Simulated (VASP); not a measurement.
# Cs3V (Pm-3m) in VASP: further runs

The runs below take Cs3V through single point, relaxation of cell and atoms, with PBE.

All numbers are computed with VASP 6.6.1; they aren't measurements. Logs are shortened: lines on timing, memory, paths and dates and some standing lists are left out, and cuts for length are marked.

## 1. The cell of the first run

It takes space group Pm-3m (No. 221, cubic). The conventional cell has a = 5.264 Å, b = 5.264 Å, c = 5.264 Å, α = 90.00°, β = 90.00°, γ = 90.00°. Within 4.9 Å of Cs (site symmetry 4/mmm) lie 8 Cs at 3.72 Å and 4 V at 3.72 Å. V (site symmetry m-3m) has 12 Cs at 3.72 Å within 4.9 Å.

## 2. Single point, PBE, collinear spin, ferromagnetic start

INCAR reads:

```
PREC = Accurate
ENCUT = 520
EDIFF = 1E-6
ISMEAR = 0
SIGMA = 0.1
LREAL = False
LASPH = True
NELM = 150
ALGO = Normal
ISIF = 2
LWAVE = False
LCHARG = False
ISPIN = 2
MAGMOM = 0 0 0 2
LORBIT = 11
LMAXMIX = 4
GGA = PE
NBANDS = 32
```

KPOINTS reads:

```
regular mesh
0
Gamma
  4 4 4
```

POSCAR reads:

```
Cs3V
1.0
    5.2643320728      0.0000000000      0.0000000000
    0.0000000000      5.2643320728      0.0000000000
    0.0000000000      0.0000000000      5.2643320728
Cs V
3 1
Direct
    0.0000000000      0.5000000000      0.5000000000
    0.5000000000      0.0000000000      0.5000000000
    0.5000000000      0.5000000000      0.0000000000
    0.0000000000      0.0000000000      0.0000000000
```

Potentials or basis: VASP PAW PBE potentials, release 64 (Cs_sv, V_sv).

Command:

```sh
$ cat potpaw_PBE.64/Cs_sv/POTCAR potpaw_PBE.64/V_sv/POTCAR > POTCAR
$ mpirun -np 1 vasp_std > vasp.out
```

OUTCAR:

```text
PREC = Accurate
   ENCUT = 520
   EDIFF = 1E-6
   ISMEAR = 0
   LREAL = False
   LASPH = True
   NELM = 150
   ISIF = 2
   ISPIN = 2
   LORBIT = 11
   GGA = PE

 ion  position               nearest neighbor table
   1  0.000  0.500  0.500-
   2  0.500  0.000  0.500-
   3  0.500  0.500  0.000-
   4  0.000  0.000  0.000-

  LATTYP: Found a simple cubic cell.
 ALAT       =     5.2643320728

  Lattice vectors:

 A1 = (   5.2643320728,   0.0000000000,   0.0000000000)
 A2 = (   0.0000000000,   5.2643320728,   0.0000000000)
 A3 = (   0.0000000000,   0.0000000000,   5.2643320728)

Analysis of symmetry for initial positions (statically):
=====================================================================
 Subroutine PRICEL returns:
 Original cell was already a primitive cell.

 Routine SETGRP: Setting up the symmetry group for a
 simple cubic supercell.

 Subroutine GETGRP returns: Found 48 space group operations
 (whereof 48 operations were pure point group operations)
 out of a pool of 48 trial point group operations.

The static configuration has the point symmetry O_h .

Analysis of symmetry for dynamics (positions and initial velocities):
=====================================================================
 Subroutine PRICEL returns:
 Original cell was already a primitive cell.

 Routine SETGRP: Setting up the symmetry group for a
 simple cubic supercell.

 Subroutine GETGRP returns: Found 48 space group operations
 (whereof 48 operations were pure point group operations)
 out of a pool of 48 trial point group operations.

The dynamic configuration has the point symmetry O_h .

Analysis of structural, dynamic, and magnetic symmetry:
=====================================================================
 Subroutine PRICEL returns:
 Original cell was already a primitive cell.

 Routine SETGRP: Setting up the symmetry group for a
 simple cubic supercell.

 Subroutine GETGRP returns: Found 48 space group operations
 (whereof 48 operations were pure point group operations)
 out of a pool of 48 trial point group operations.

The overall configuration has the point symmetry O_h .

 Subroutine INISYM returns: Found 48 space group operations
 (whereof 48 operations are pure point group operations),
 and found     1 'primitive' translations

----------------------------------------------------------------------------------------

                                     Primitive cell

  volume of cell :     145.8914

  direct lattice vectors                    reciprocal lattice vectors
     5.264332073  0.000000000  0.000000000     0.189957622  0.000000000  0.000000000
     0.000000000  5.264332073  0.000000000     0.000000000  0.189957622  0.000000000
     0.000000000  0.000000000  5.264332073     0.000000000  0.000000000  0.189957622

  length of vectors
     5.264332073  5.264332073  5.264332073     0.189957622  0.189957622  0.189957622

  position of ions in fractional coordinates (direct lattice)
     0.000000000  0.500000000  0.500000000
     0.500000000  0.000000000  0.500000000
     0.500000000  0.500000000  0.000000000
     0.000000000  0.000000000  0.000000000

  ion indices of the primitive-cell ions
   primitive index   ion index
                 1           1
                 2           2
                 3           3
                 4           4

----------------------------------------------------------------------------------------

 KPOINTS: regular mesh

Automatic generation of k-mesh.
 Grid dimensions read from file:
 generate k-points for:    4    4    4

 Generating k-lattice:

  Cartesian coordinates                     Fractional coordinates (reciprocal lattice)
     0.047489405  0.000000000  0.000000000     0.250000000  0.000000000  0.000000000
     0.000000000  0.047489405  0.000000000     0.000000000  0.250000000  0.000000000
     0.000000000  0.000000000  0.047489405     0.000000000  0.000000000  0.250000000

  Length of vectors
     0.047489405  0.047489405  0.047489405

  Shift w.r.t. Gamma in fractional coordinates (k-lattice)
     0.000000000  0.000000000  0.000000000

 Subroutine IBZKPT returns following result:
 ===========================================

 Found     10 irreducible k-points:

 Following reciprocal coordinates:
            Coordinates               Weight
  0.000000  0.000000  0.000000      1.000000
  0.250000  0.000000  0.000000      6.000000
  0.500000  0.000000  0.000000      3.000000
  0.250000  0.250000  0.000000     12.000000
  0.500000  0.250000  0.000000     12.000000
  0.500000  0.500000  0.000000      3.000000
  0.250000  0.250000  0.250000      8.000000
  0.500000  0.250000  0.250000     12.000000
  0.500000  0.500000  0.250000      6.000000
  0.500000  0.500000  0.500000      1.000000
   k-points           NKPTS =     10   k-points in BZ     NKDIM =     10   number of bands    NBANDS=     32
   number of dos      NEDOS =    301   number of ions     NIONS =      4
   total plane-waves  NPLWV =  64000
   dimension x,y,z NGX =    40 NGY =   40 NGZ =   40
   dimension x,y,z NGXF=    80 NGYF=   80 NGZF=   80
   ions per type =               3   1
   NGX,Y,Z   is equivalent  to a cutoff of  12.63, 12.63, 12.63 a.u.
   NGXF,Y,Z  is equivalent  to a cutoff of  25.26, 25.26, 25.26 a.u.
 SYSTEM =  unknown system
   PREC   = accura    normal or accurate (medium, high low for compatibility)
   ISTART =      0    job   : 0-new  1-cont  2-samecut
   ICHARG =      2    charge: 1-file 2-atom 10-const
   ISPIN  =      2    spin polarized calculation?
   LNONCOLLINEAR =      F non collinear calculations
   LSORBIT =      F    spin-orbit coupling
   LASPH  =      T    aspherical Exc in radial PAW
   ENCUT  =  520.0 eV  38.22 Ry    6.18 a.u.   9.79  9.79  9.79*2*pi/ulx,y,z
   NELM   =    150;   NELMIN=  2; NELMDL= -5     # of ELM steps
   EDIFF  = 0.1E-05   stopping-criterion for ELM
   LREAL  =      F    real-space projection
   EDIFFG = 0.1E-04   stopping-criterion for IOM
   NSW    =      0    number of steps for IOM
   IBRION =     -1    ionic relax: 0-MD 1-quasi-New 2-CG
   NFREE  =      0    steps in history (QN), initial steepest desc. (CG)
   ISIF   =      2    stress and relaxation
   ISYM   =      2    0-nonsym 1-usesym 2-fastsym
   POTIM  = 0.5000    time-step for ionic-motion
   TEBEG  =    0.0;   TEEND  =   0.0 temperature during run
   PSTRESS=    0.0 pullay stress
   NELECT =      40.0000    total number of electrons
   NUPDOWN=      -1.0000    fix difference up-down
   EMIN   =  10.00;   EMAX   =-10.00  energy-range for DOS
   EFERMI =   0.00;   METHOD = LEGACY
   ISMEAR =     0;   SIGMA  =   0.10  broadening in eV -4-tet -1-fermi 0-gaus
   EFERMI_NEDOS =   21; number of points for ismear=-14 and -15
   IALGO  =     38    algorithm
   IMIX   =      4    mixing-type and parameters
     AMIX     =   0.40;   BMIX     =  1.00
     AMIX_MAG =   1.60;   BMIX_MAG =  1.00
  volume/ion in A,a.u.               =      36.47       246.13
  Fermi-wavevector in a.u.,A,eV,Ry     =   1.063534  2.009789 15.389624  1.131105
  Thomas-Fermi vector in A             =   2.199022
   LORBIT       =     11    0 simple, 1 ext, 2 COOP (PROOUT), +10 PAW based schemes
   GGA     = PE    functional components
   LHFCALC =     F    Hartree Fock is set to
   AEXX    =    0.0000 exact exchange contribution
   IVDW    =     0    specifies the selected vdW correction
   LEPSILON=     F    determine dielectric tensor
   LRPA    =     F    only Hartree local field effects (RPA)
 spin polarized calculation
 Gauss-broadening in eV      SIGMA  =   0.10
  energy-cutoff  :      520.00
  volume of cell :      145.89
 maximum number of plane-waves:      3952
 NGX is ok and might be reduce to    40

 number of electron      40.0000002 magnetization       4.9905655

 Free energy of the ion-electron system (eV)
  ---------------------------------------------------
  ext. energy  EPLUGINS =         0.00000000
  ---------------------------------------------------
  free energy    TOTEN  =        -6.36223357 eV

  energy without entropy =       -6.35342916  energy(sigma->0) =       -6.35783137

 E-fermi :   4.5289     XC(G=0):  -9.0227

 val. band max:        4.4912493716   @ k =   0.0000   0.0000   0.0000
 cond. band min:       4.5764515559   @ k =   0.5000   0.0000   0.0000
 fundamental gap:      0.0852021843
 Fermi energy:         4.5288913240

 spin component 1

 k-point     1 :       0.0000    0.0000    0.0000
  band No.  band energies     occupation
      1     -59.7956      1.00000
      2     -33.7224      1.00000
      3     -33.7224      1.00000
      4     -33.7224      1.00000
      5     -19.4248      1.00000
      6     -18.8213      1.00000
[... 24 lines left out ...]
     31       7.5609      0.00000
     32       9.8843      0.00000
[... 283 lines left out ...]
      1     -59.7956      1.00000
      2     -33.7225      1.00000
      3     -33.7225      1.00000
      4     -33.7225      1.00000
      5     -19.0175      1.00000
      6     -19.0175      1.00000
[... 24 lines left out ...]
     31       7.6440      0.00000
     32       9.2668      0.00000
 Fermi energy:         4.5288913240

 spin component 2

 k-point     1 :       0.0000    0.0000    0.0000
  band No.  band energies     occupation
      1     -56.7553      1.00000
      2     -30.7024      1.00000
      3     -30.7024      1.00000
      4     -30.7024      1.00000
      5     -19.3769      1.00000
      6     -18.7767      1.00000
[... 24 lines left out ...]
     31       8.9509      0.00000
     32      10.6694      0.00000
[... 284 lines left out ...]
      2     -30.7025      1.00000
      3     -30.7025      1.00000
      4     -30.7025      1.00000
      5     -18.9723      1.00000
      6     -18.9723      1.00000
[... 24 lines left out ...]
     31       7.9354      0.00000
     32       8.7757      0.00000

------------------------ aborting loop because EDIFF is reached ----------------------------------------

  FORCE on cell =-STRESS in cart. coord.  units (eV):
  Direction    XX          YY          ZZ          XY          YZ          ZX
  --------------------------------------------------------------------------------------
  -------------------------------------------------------------------------------------
  Total        5.6656493      5.6656493      5.6656493      0.0000000      0.0000000     -0.0000000
  in kB       62.2200625     62.2200625     62.2200625      0.0000000      0.0000000     -0.0000000
  external PRESSURE =      62.2200625 kB  Pullay stress =       0.0000000 kB

 VOLUME and BASIS-vectors are now :
 -----------------------------------------------------------------------------
  energy-cutoff  :      520.00
  volume of cell :      145.89
      direct lattice vectors                 reciprocal lattice vectors
     5.264332073  0.000000000  0.000000000     0.189957622  0.000000000  0.000000000
     0.000000000  5.264332073  0.000000000     0.000000000  0.189957622  0.000000000
     0.000000000  0.000000000  5.264332073     0.000000000  0.000000000  0.189957622

 POSITION                                       TOTAL-FORCE (eV/Angst)
 -----------------------------------------------------------------------------------
      0.00000      2.63217      2.63217         0.000000      0.000000      0.000000
      2.63217      0.00000      2.63217         0.000000      0.000000      0.000000
      2.63217      2.63217      0.00000         0.000000      0.000000      0.000000
      0.00000      0.00000      0.00000         0.000000      0.000000      0.000000
 -----------------------------------------------------------------------------------
    total drift:                               -0.000000     -0.000000     -0.000000

  FREE ENERGIE OF THE ION-ELECTRON SYSTEM (eV)
  ---------------------------------------------------
  free  energy   TOTEN  =        -6.3622335682 eV

  energy  without entropy=       -6.3534291627  energy(sigma->0) =       -6.35783137

 total charge

# of ion       s       p       d       tot
------------------------------------------
    1        1.851   4.615   0.137   6.603
    2        1.851   4.615   0.137   6.603
    3        1.851   4.615   0.137   6.603
    4        2.313   5.992   3.156  11.461
--------------------------------------------------
tot          7.865  19.839   3.567  31.271

 magnetization (x)

# of ion       s       p       d       tot
------------------------------------------
    1        0.007   0.012   0.039   0.059
    2        0.007   0.012   0.039   0.059
    3        0.007   0.012   0.039   0.059
    4        0.046   0.037   3.133   3.216
--------------------------------------------------
tot          0.067   0.074   3.252   3.392
```

Wall time 79 s (1 thread of Intel Xeon 6975P-C (Granite Rapids), shared host); peak memory 0.31 GiB.

What came out:

| Item | Value |
| --- | --- |
| Free energy | -6.3622 eV |
| Pressure | 6.2 GPa |
| Net moment | 4.99 μB per cell |
| Site moments | Cs +0.06; V +3.22 μB |
| Valence electrons inside the program's atomic spheres | Cs 6.60; V 11.46 |

Caveat: the cell stands under pressure; spin-orbit coupling is left out, which moves the levels of the heavy elements.

(Continued in part 2 of 2.)
